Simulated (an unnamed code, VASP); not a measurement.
## Two plane-wave programs on Ga4TeO

INCAR

```
ALGO     = Fast           # electronic algorithm
EDIFF    = 1E-7           # SCF threshold, eV
ENCUT    = 520            # plane-wave cutoff, eV
GGA      = PE             # functional
ISIF     = 2              # what is computed and relaxed
ISMEAR   = 0              # smearing method
LASPH    = True           # aspherical terms in the spheres
LCHARG   = True           # write CHGCAR
LELF     = True           # ELF
LREAL    = False          # projectors in reciprocal space
LVHAR    = True         
LWAVE    = False          # write WAVECAR
NBANDS   = 41             # bands
NELM     = 80             # most SCF steps
PREC     = Accurate       # precision mode
SIGMA    = 0.1            # smearing width, eV
```

File KPOINTS:

```
k-points
0
Gamma
  6 6 4
```

The input POSCAR:

```
Ga4TeO
1.0
    5.5733924400      0.0000000000      0.0000000000
   -2.7866962200      4.8266994400      0.0000000000
    0.0000000000      0.0000000000      4.8469387900
Ga Te O
4 1 1
Direct
    0.3333333300      0.6666666700      0.2513975800
    0.3333333300      0.6666666700      0.7486024200
    0.6666666700      0.3333333300      0.7486024200
    0.6666666700      0.3333333300      0.2513975800
    0.0000000000      0.0000000000      0.0000000000
    0.0000000000      0.0000000000      0.5000000000
```

Input for the unnamed code:

```yaml
crystal:
  lattice:
    - [5.57339244, 0.0, 0.0]
    - [-2.78669622, 4.82669944, 0.0]
    - [0.0, 0.0, 4.84693879]
  atoms:
    - { symbol: Ga, position: [0.33333333, 0.66666667, 0.25139758] }
    - { symbol: Ga, position: [0.33333333, 0.66666667, 0.74860242] }
    - { symbol: Ga, position: [0.66666667, 0.33333333, 0.74860242] }
    - { symbol: Ga, position: [0.66666667, 0.33333333, 0.25139758] }
    - { symbol: Te, position: [0.0, 0.0, 0.0] }
    - { symbol: O, position: [0.0, 0.0, 0.5] }
basis:
  ecutwfc: 420
kpoints:
  mp_grid: { grid: [6, 6, 4] }
hamiltonian:
  xc: pbe
scf:
  occupations: { method: gaussian, width: 0.1 }
  lower_state_search: "off"
output:
  forces: true
  stress: true
  eigenvalues: true
```

Alike in both runs: task single point; functional PBE; k mesh 6 × 6 × 4; occupations gaussian, width 0.1 eV; no spin polarisation.

|  | VASP | unnamed code |
| --- | --- | --- |
| version | VASP 6.6.1 | unnamed code |
| potentials or method | VASP PAW PBE potentials, release 64 (Ga_d, Te, O) | scalar-relativistic, plane waves, PAW |
| plane-wave cutoff (eV) | 520 | 420 |
| valence electrons in the cell | 64 | 74 |

VASP gave:

- gap on the k mesh at the Fermi level (eV): none
- pressure (GPa): -2.3
- traceless stress, the component that is largest in VASP (GPa): 4.07
- rms of the force components (eV/Å): 0.132

Estimate the unnamed code's values.

gap on the k mesh at the Fermi level (eV): none; pressure (GPa): -2.3; traceless stress, the component that is largest in VASP (GPa): 3.98; rms of the force components (eV/Å): 0.131.

Atom by atom the forces differ by 0.001 eV/Å (rms over components). A gap of «none» marks a metal or a gap that the smearing closes. VASP's potentials hold 64 valence electrons a cell and the unnamed code's 74, so a difference there can come from the potentials and not from the codes.

Neither program's run includes spin-orbit coupling.

Run times:

|  | unnamed code | VASP |
| --- | --- | --- |
| wall time | 9.3 s | not given |
| run on | 1 thread | 1 core |
| processor | Arm Neoverse V1 | virtual AMD Turin |
| launch command | `dft run input.yaml --threads 1 --pin off --max-ram 2560MiB --backend cpu --events-out ev --progress --plain --runs-dir out` | `mpirun -np 1 vasp_std > vasp.out` |

Each time is that of a single run on a shared host, so it is rough. A time includes anything else that the run computed. The unnamed code was a development build. These times show the scale of the cost.
